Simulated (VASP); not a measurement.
# Ni7Ge4 (P-6m2) in VASP: single point with LDA

Aim: the single point of Ni7Ge4 with LDA.

Program: VASP 6.6.1. These are calculated values, not measurements. Logs are shortened: lines on timing, memory, paths and dates and some standing lists are left out, and cuts for length are marked.

## Step 1: The cell of the first run

Symmetry: P-6m2, No. 187, hexagonal system. Conventional cell: a = 3.936 Å, b = 3.936 Å, c = 9.922 Å, α = 90.00°, β = 90.00°, γ = 120.00°. Within 3.3 Å of Ni (site symmetry 3m) lie 8 Ni at 2.50 to 2.60 Å and 6 Ge at 2.60 to 2.61 Å. Ni (site symmetry 3m) has 5 Ni at 2.41 to 2.58 Å and 6 Ge at 2.57 to 2.58 Å within 3.2 Å. Within 3.0 Å of Ni (site symmetry -6m2) lie 5 Ge at 2.27 to 2.54 Å and 6 Ni at 2.60 Å. Within 3.0 Å of Ni (site symmetry 3m) lie 5 Ge at 2.27 to 2.53 Å and 6 Ni at 2.58 to 2.60 Å. Within 3.0 Å of Ge (site symmetry 3m) lie 10 Ni at 2.27 to 2.61 Å. Ge (site symmetry -6m2) has 8 Ni at 2.43 to 2.57 Å and 6 Ge at 3.32 Å within 3.4 Å. Within 3.0 Å of Ge (site symmetry -6m2) lie 11 Ni at 2.27 to 2.60 Å.

## Step 2: Single point, LDA

INCAR

```
PREC = Accurate
ENCUT = 520
EDIFF = 1E-7
ISMEAR = 0
SIGMA = 0.05
LREAL = False
LASPH = True
NELM = 100
ALGO = Normal
ISIF = 2
LWAVE = False
LCHARG = True
LELF = True
LVHAR = True
NBANDS = 74
```

KPOINTS

```
regular mesh
0
Gamma
  12 12 4
```

POSCAR

```
Ni7Ge4
1.0
    3.9358401700      0.0000000000      0.0000000000
   -1.9679200900      3.4085375800      0.0000000000
    0.0000000000      0.0000000000      9.9215548300
Ni Ge
7 4
Direct
    0.0000000000      0.0000000000      0.3731342300
    0.0000000000      0.0000000000      0.8787566800
    0.0000000000      0.0000000000      0.1212433200
    0.0000000000      0.0000000000      0.6268657700
    0.6666666700      0.3333333300      0.5000000000
    0.3333333300      0.6666666700      0.2449346400
    0.3333333300      0.6666666700      0.7550653600
    0.6666666700      0.3333333300      0.2435841600
    0.6666666700      0.3333333300      0.7564158400
    0.3333333300      0.6666666700      0.0000000000
    0.3333333300      0.6666666700      0.5000000000
```

Potentials or basis: VASP PAW LDA potentials, release 64 (Ni, Ge_d).

On the command line:

```
$ cat potpaw_LDA.64/Ni/POTCAR potpaw_LDA.64/Ge_d/POTCAR > POTCAR
$ mpirun -np 1 vasp_std > vasp.out
```

OUTCAR:

```text
PREC = Accurate
   ENCUT = 520
   EDIFF = 1E-7
   ISMEAR = 0
   LREAL = False
   LASPH = True
   NELM = 100
   ISIF = 2

 ion  position               nearest neighbor table
   1  0.000  0.000  0.373-   3 2.50   4 2.52   5 2.60  11 2.60   5 2.60  11 2.60   5 2.60  11 2.60
                             6 2.60   6 2.60   6 2.60   8 2.61   8 2.61   8 2.61
   2  0.000  0.000  0.879-   3 2.41   4 2.50  10 2.57  10 2.57  10 2.57   9 2.58   9 2.58   9 2.58
                             7 2.58   7 2.58   7 2.58
   3  0.000  0.000  0.121-   2 2.41   1 2.50  10 2.57  10 2.57  10 2.57   8 2.58   8 2.58   8 2.58
                             6 2.58   6 2.58   6 2.58
   4  0.000  0.000  0.627-   2 2.50   1 2.52   5 2.60  11 2.60   5 2.60  11 2.60   5 2.60  11 2.60
                             7 2.60   7 2.60   7 2.60   9 2.61   9 2.61   9 2.61
   5  0.667  0.333  0.500-  11 2.27  11 2.27  11 2.27   8 2.54   9 2.54   1 2.60   4 2.60   1 2.60
                             4 2.60   1 2.60   4 2.60
   6  0.333  0.667  0.245-   8 2.27   8 2.27   8 2.27  10 2.43  11 2.53   3 2.58   3 2.58   3 2.58
                             1 2.60   1 2.60   1 2.60
   7  0.333  0.667  0.755-   9 2.27   9 2.27   9 2.27  10 2.43  11 2.53   2 2.58   2 2.58   2 2.58
                             4 2.60   4 2.60   4 2.60
   8  0.667  0.333  0.244-   6 2.27   6 2.27   6 2.27   5 2.54   3 2.58   3 2.58   3 2.58   1 2.61
                             1 2.61   1 2.61
   9  0.667  0.333  0.756-   7 2.27   7 2.27   7 2.27   5 2.54   2 2.58   2 2.58   2 2.58   4 2.61
                             4 2.61   4 2.61
  10  0.333  0.667  0.000-   6 2.43   7 2.43   2 2.57   3 2.57   2 2.57   3 2.57   2 2.57   3 2.57

  11  0.333  0.667  0.500-   5 2.27   5 2.27   5 2.27   7 2.53   6 2.53   1 2.60   4 2.60   4 2.60
                             1 2.60   4 2.60   1 2.60

  LATTYP: Found a hexagonal cell.
 ALAT       =     3.9358401700
 C/A-ratio  =     2.5208225948

  Lattice vectors:

 A1 = (   3.9358401700,   0.0000000000,   0.0000000000)
 A2 = (  -1.9679200900,   3.4085375800,   0.0000000000)
 A3 = (   0.0000000000,   0.0000000000,   9.9215548300)

Analysis of symmetry for initial positions (statically):
=====================================================================
 Subroutine PRICEL returns:
 Original cell was already a primitive cell.

 Routine SETGRP: Setting up the symmetry group for a
 hexagonal supercell.

 Subroutine GETGRP returns: Found 12 space group operations
 (whereof 12 operations were pure point group operations)
 out of a pool of 24 trial point group operations.

The static configuration has the point symmetry D_3h.

Analysis of symmetry for dynamics (positions and initial velocities):
=====================================================================
 Subroutine PRICEL returns:
 Original cell was already a primitive cell.

 Routine SETGRP: Setting up the symmetry group for a
 hexagonal supercell.

 Subroutine GETGRP returns: Found 12 space group operations
 (whereof 12 operations were pure point group operations)
 out of a pool of 24 trial point group operations.

The dynamic configuration has the point symmetry D_3h.

 Subroutine INISYM returns: Found 12 space group operations
 (whereof 12 operations are pure point group operations),
 and found     1 'primitive' translations

----------------------------------------------------------------------------------------

                                     Primitive cell

  volume of cell :     133.1022

  direct lattice vectors                    reciprocal lattice vectors
     3.935840170  0.000000000  0.000000000     0.254075358  0.146690476  0.000000000
    -1.967920090  3.408537580  0.000000000     0.000000000  0.293380952  0.000000000
     0.000000000  0.000000000  9.921554830     0.000000000  0.000000000  0.100790654

  length of vectors
     3.935840170  3.935840179  9.921554830     0.293380953  0.293380952  0.100790654

  position of ions in fractional coordinates (direct lattice)
     0.000000000  0.000000000  0.373134230
     0.000000000  0.000000000  0.878756680
     0.000000000  0.000000000  0.121243320
     0.000000000  0.000000000  0.626865770
     0.666666670  0.333333330  0.500000000
     0.333333330  0.666666670  0.244934640
     0.333333330  0.666666670  0.755065360
     0.666666670  0.333333330  0.243584160
     0.666666670  0.333333330  0.756415840
     0.333333330  0.666666670  0.000000000
     0.333333330  0.666666670  0.500000000

  ion indices of the primitive-cell ions
   primitive index   ion index
                 1           1
                 2           2
                 3           3
                 4           4
                 5           5
                 6           6
                 7           7
                 8           8
                 9           9
                10          10
                11          11

----------------------------------------------------------------------------------------

 KPOINTS: regular mesh

Automatic generation of k-mesh.
 Grid dimensions read from file:
 generate k-points for:   12   12    4

 Generating k-lattice:

  Cartesian coordinates                     Fractional coordinates (reciprocal lattice)
     0.021172946  0.012224206  0.000000000     0.083333333  0.000000000  0.000000000
     0.000000000  0.024448413  0.000000000     0.000000000  0.083333333  0.000000000
     0.000000000  0.000000000  0.025197663     0.000000000  0.000000000  0.250000000

  Length of vectors
     0.024448413  0.024448413  0.025197663

  Shift w.r.t. Gamma in fractional coordinates (k-lattice)
     0.000000000  0.000000000  0.000000000

 Subroutine IBZKPT returns following result:
 ===========================================

 Found     57 irreducible k-points:

 Following reciprocal coordinates:
            Coordinates               Weight
  0.000000  0.000000  0.000000      1.000000
  0.083333  0.000000  0.000000      6.000000
  0.166667  0.000000  0.000000      6.000000
  0.250000  0.000000  0.000000      6.000000
  0.333333  0.000000  0.000000      6.000000
  0.416667  0.000000  0.000000      6.000000
[... 16 lines left out ...]
  0.250000  0.000000  0.250000     12.000000
  0.333333  0.000000  0.250000     12.000000
 [... further k-points ...]
   k-points           NKPTS =     57   k-points in BZ     NKDIM =     57   number of bands    NBANDS=     74
   number of dos      NEDOS =    301   number of ions     NIONS =     11
   total plane-waves  NPLWV =  72000
   dimension x,y,z NGX =    30 NGY =   30 NGZ =   80
   dimension x,y,z NGXF=    60 NGYF=   60 NGZF=  160
   ions per type =               7   4
   NGX,Y,Z   is equivalent  to a cutoff of  12.67, 12.67, 13.40 a.u.
   NGXF,Y,Z  is equivalent  to a cutoff of  25.34, 25.34, 26.81 a.u.
 SYSTEM =  unknown system
   PREC   = accura    normal or accurate (medium, high low for compatibility)
   ISTART =      0    job   : 0-new  1-cont  2-samecut
   ICHARG =      2    charge: 1-file 2-atom 10-const
   ISPIN  =      1    spin polarized calculation?
   LNONCOLLINEAR =      F non collinear calculations
   LSORBIT =      F    spin-orbit coupling
   LASPH  =      T    aspherical Exc in radial PAW
   ENCUT  =  520.0 eV  38.22 Ry    6.18 a.u.   7.32  7.32 18.45*2*pi/ulx,y,z
   NELM   =    100;   NELMIN=  2; NELMDL= -5     # of ELM steps
   EDIFF  = 0.1E-06   stopping-criterion for ELM
   LREAL  =      F    real-space projection
   EDIFFG = 0.1E-05   stopping-criterion for IOM
   NSW    =      0    number of steps for IOM
   IBRION =     -1    ionic relax: 0-MD 1-quasi-New 2-CG
   NFREE  =      0    steps in history (QN), initial steepest desc. (CG)
   ISIF   =      2    stress and relaxation
   ISYM   =      2    0-nonsym 1-usesym 2-fastsym
   POTIM  = 0.5000    time-step for ionic-motion
   TEBEG  =    0.0;   TEEND  =   0.0 temperature during run
   PSTRESS=    0.0 pullay stress
   NELECT =     126.0000    total number of electrons
   NUPDOWN=      -1.0000    fix difference up-down
   EMIN   =  10.00;   EMAX   =-10.00  energy-range for DOS
   EFERMI =   0.00;   METHOD = LEGACY
   ISMEAR =     0;   SIGMA  =   0.05  broadening in eV -4-tet -1-fermi 0-gaus
   EFERMI_NEDOS =   21; number of points for ismear=-14 and -15
   IALGO  =     38    algorithm
   IMIX   =      4    mixing-type and parameters
     AMIX     =   0.40;   BMIX     =  1.00
     AMIX_MAG =   1.60;   BMIX_MAG =  1.00
  volume/ion in A,a.u.               =      12.10        81.66
  Fermi-wavevector in a.u.,A,eV,Ry     =   1.607447  3.037634 35.155889  2.583885
  Thomas-Fermi vector in A             =   2.703474
   LORBIT       =      0    0 simple, 1 ext, 2 COOP (PROOUT), +10 PAW based schemes
   GGA     = CA    functional components
   LHFCALC =     F    Hartree Fock is set to
   AEXX    =    0.0000 exact exchange contribution
   IVDW    =     0    specifies the selected vdW correction
   LEPSILON=     F    determine dielectric tensor
   LRPA    =     F    only Hartree local field effects (RPA)
 non-spin polarized calculation
 Gauss-broadening in eV      SIGMA  =   0.05
  energy-cutoff  :      520.00
  volume of cell :      133.10
 maximum number of plane-waves:      3631
 NGX is ok and might be reduce to    30

 number of electron     126.0000073 magnetization

 Free energy of the ion-electron system (eV)
  ---------------------------------------------------
  ext. energy  EPLUGINS =         0.00000000
  ---------------------------------------------------
  free energy    TOTEN  =       -70.55604927 eV

  energy without entropy =      -70.54759390  energy(sigma->0) =      -70.55182159

 E-fermi :   9.4464     XC(G=0): -13.3057

 val. band max:        9.4461403805   @ k =   0.2500   0.2500   0.0000
 cond. band min:       9.4500406776   @ k =   0.2500   0.2500   0.2500
 fundamental gap:      0.0039002971
 Fermi energy:         9.4464218964

 k-point     1 :       0.0000    0.0000    0.0000
  band No.  band energies     occupation
      1     -15.4919      2.00000
      2     -15.4716      2.00000
      3     -15.4702      2.00000
      4     -15.4563      2.00000
      5     -15.4563      2.00000
      6     -15.4404      2.00000
[... 66 lines left out ...]
     73      14.1225      0.00000
     74      14.1983      0.00000

 k-point     2 :       0.0833    0.0000    0.0000
  band No.  band energies     occupation
      1     -15.4915      2.00000
      2     -15.4712      2.00000
      3     -15.4700      2.00000
      4     -15.4565      2.00000
      5     -15.4560      2.00000
      6     -15.4405      2.00000
[... 66 lines left out ...]
     73      14.0246      0.00000
     74      14.1382      0.00000

 k-point     3 :       0.1667    0.0000    0.0000
  band No.  band energies     occupation
      1     -15.4906      2.00000
      2     -15.4703      2.00000
      3     -15.4694      2.00000
      4     -15.4569      2.00000
      5     -15.4551      2.00000
      6     -15.4407      2.00000
[... 1606 lines left out ...]
     73      13.9034      0.00000
     74      14.7849      0.00000

 k-point    24 :       0.3333    0.0000    0.2500
  band No.  band energies     occupation
      1     -15.4880      2.00000
      2     -15.4683      2.00000
      3     -15.4678      2.00000
      4     -15.4580      2.00000
      5     -15.4532      2.00000
      6     -15.4407      2.00000
[... 66 lines left out ...]
     73      13.8713      0.00000
     74      14.6631      0.00000

 [... further k-points ...]

------------------------ aborting loop because EDIFF is reached ----------------------------------------

  FORCE on cell =-STRESS in cart. coord.  units (eV):
  Direction    XX          YY          ZZ          XY          YZ          ZX
  --------------------------------------------------------------------------------------
  -------------------------------------------------------------------------------------
  Total       -5.4778462     -5.4778462     -5.3606377      0.0000000      0.0000000      0.0000000
  in kB      -65.9379043    -65.9379046    -64.5270423      0.0000001      0.0000000      0.0000000
  external PRESSURE =     -65.4676171 kB  Pullay stress =       0.0000000 kB

 VOLUME and BASIS-vectors are now :
 -----------------------------------------------------------------------------
  energy-cutoff  :      520.00
  volume of cell :      133.10
      direct lattice vectors                 reciprocal lattice vectors
     3.935840170  0.000000000  0.000000000     0.254075358  0.146690476  0.000000000
    -1.967920090  3.408537580  0.000000000     0.000000000  0.293380952  0.000000000
     0.000000000  0.000000000  9.921554830     0.000000000  0.000000000  0.100790654

 POSITION                                       TOTAL-FORCE (eV/Angst)
 -----------------------------------------------------------------------------------
      0.00000      0.00000      3.70207        -0.000000     -0.000000      0.031853
      0.00000      0.00000      8.71863        -0.000000     -0.000000     -0.048075
      0.00000      0.00000      1.20292        -0.000000     -0.000000      0.048075
      0.00000      0.00000      6.21948        -0.000000      0.000000     -0.031853
      1.96792      1.13618      4.96078        -0.000000     -0.000000      0.000000
     -0.00000      2.27236      2.43013         0.000000     -0.000000     -0.039066
     -0.00000      2.27236      7.49142        -0.000000     -0.000000      0.039066
      1.96792      1.13618      2.41673         0.000000     -0.000000      0.026283
      1.96792      1.13618      7.50482         0.000000     -0.000000     -0.026283
     -0.00000      2.27236      0.00000        -0.000000     -0.000000      0.000000
     -0.00000      2.27236      4.96078        -0.000000     -0.000000      0.000000
 -----------------------------------------------------------------------------------
    total drift:                                0.000000      0.000000     -0.000000

  FREE ENERGIE OF THE ION-ELECTRON SYSTEM (eV)
  ---------------------------------------------------
  free  energy   TOTEN  =       -70.5560492727 eV

  energy  without entropy=      -70.5475938983  energy(sigma->0) =      -70.55182159
```

It took 20 min on 1 thread of Intel Xeon 8481C, shared host; peak memory 0.49 GiB.

What came out:

| Item | Value |
| --- | --- |
| Free energy | -70.5560 eV |
| Pressure | -6.5 GPa |
| Largest force | 0.048 eV/Å |
| Band gap on the k mesh | zero (bands 63 and 64 overlap by 3.10 eV) |

Forces in eV/Å, atoms in the order of the input:
```
Ni   0.000  0.000  0.032
Ni   0.000  0.000 -0.048
Ni   0.000  0.000  0.048
Ni   0.000  0.000 -0.032
Ni   0.000  0.000  0.000
Ni   0.000  0.000 -0.039
Ni   0.000  0.000  0.039
Ge   0.000  0.000  0.026
Ge   0.000  0.000 -0.026
Ge   0.000  0.000  0.000
Ge   0.000  0.000  0.000
```

Stress tensor (GPa, compression positive):
```
-6.59  0.00  0.00
 0.00 -6.59  0.00
 0.00  0.00 -6.45
```

Caveat: the cell stands under tension.
